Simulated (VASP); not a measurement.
Write the native input for VASP 6.6.1 that does the following.

* Task: relaxation of cell and atoms
* Functional: LDA
* Potentials or basis: VASP PAW LDA potentials, release 64 (Al, Pt)
* Cutoff: 500 eV
* k mesh: 14 × 14 × 14
* Occupations: gaussian, width 0.1 eV
* Spin: no spin polarisation
* Dipole correction: no
* Further INCAR settings: ALGO = Normal; EDIFF = 1e-07; IBRION = 2; EDIFFG = -0.005; NSW = 70; ISIF = 3

The structure of AlPt lies in POSCAR:

```
AlPt
1.0
    3.0903019011      0.0000000000      0.0000000000
    0.0000000000      3.0903019011      0.0000000000
    0.0000000000      0.0000000000      3.0903019011
Al Pt
1 1
Direct
    0.0000000000      0.0000000000      0.0000000000
    0.5000000000      0.5000000000      0.5000000000
```

These files were run (other wordings do the same):

INCAR

```
SYSTEM = AlPt
  PREC = Accurate
  ENCUT = 500
  EDIFF = 1E-7
  ISMEAR = 0
  SIGMA = 0.1
  LREAL = .False.
  LASPH = .True.
  NELM = 120
  ALGO = Normal
  ISIF = 3
  LWAVE = .False.
  LCHARG = .False.
  IBRION = 2
  NSW = 70
  EDIFFG = -0.005
  GGA_COMPAT = .False.
  NELMIN = 4
```

KPOINTS

```
Automatic mesh
0
Gamma
  14 14 14
  0 0 0
```

Potentials or basis: VASP PAW LDA potentials, release 64 (Al, Pt).

Launch:

```bash
$ cat potpaw_LDA.64/Al/POTCAR potpaw_LDA.64/Pt/POTCAR > POTCAR
$ mpirun -np 1 vasp_std > vasp.out
```

Results of the run:

| Property | Result |
| --- | --- |
| Relaxed volume | 14.07 Å³/atom |
| Relaxed cell | a = 3.041 Å, b = 3.041 Å, c = 3.041 Å, α = 90.00°, β = 90.00°, γ = 90.00° |
| Space group after relaxing (to 0.1 Å) | Pm-3m (No. 221) |
| Energy gained by relaxing | 20.5 meV/atom |
| Ionic steps | 4 |
| Pressure after relaxing | 0.0 GPa |
| Band gap on the k mesh | zero (an odd number of electrons rules out a gap without spin polarisation) |

Caveat: spin-orbit coupling is left out, which moves the levels of the heavy elements.

Wall time 34 s on 1 thread of Intel(R) Xeon(R) Processor (Emerald Rapids), on a shared host, peak memory 0.16 GiB.
